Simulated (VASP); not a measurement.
A run of VASP 6.6.1 is set up as follows.

Contents of INCAR:

```
SYSTEM = CuAu
PREC = Accurate ; ENCUT = 600
EDIFF = 1E-6 ; ISMEAR = 0
SIGMA = 0.15 ; LREAL = .FALSE.
LASPH = .TRUE. ; NELM = 120
ALGO = Normal ; ISIF = 2
LWAVE = .FALSE. ; LCHARG = .FALSE.
GGA = PS ; NBANDS = 18
GGA_COMPAT = .FALSE.
```

KPOINTS

```
regular mesh
0
G
  18 18 14
  0 0 0
```

File POSCAR:

```
CuAu
1.0
    2.8000000000      0.0000000000      0.0000000000
    0.0000000000      2.8000000000      0.0000000000
    0.0000000000      0.0000000000      3.6700000000
Cu Au
1 1
Direct
    0.5000000000      0.5000000000      0.5000000000
    0.0000000000     -0.1071428571     -0.0817438692
```

Potentials or basis: VASP PAW PBE potentials, release 64 (Cu, Au).

The run is started by

```sh
$ cat potpaw_PBE.64/Cu/POTCAR potpaw_PBE.64/Au/POTCAR > POTCAR
$ mpirun -np 1 vasp_std > vasp.out
```

Question: Predict the band gap on the k mesh.

Answer: Zero (bands 11 and 12 overlap by 6.15 eV).

Question: Estimate the pressure.

Answer: 11.6 GPa.

Stress tensor (GPa, compression positive):
```
14.72  0.00  0.00
 0.00  7.10 11.48
 0.00 11.48 12.92
```

Caveat: the cell differs from its parent crystal (atom 2 (Au) moved by (-0.300, -0.300) A along y and z); the stress differs along the axes, from 7 to 15 GPa; the PAW data sets were made with another functional, which shifts forces and pressure a little; spin-orbit coupling is left out, which moves the levels of the heavy elements.

Cost: the PBEsol single point behind this (2 atoms in its input) took 15 min (wall time) on one MPI rank of virtual AMD Turin. The host was shared with other jobs, which can slow a run.
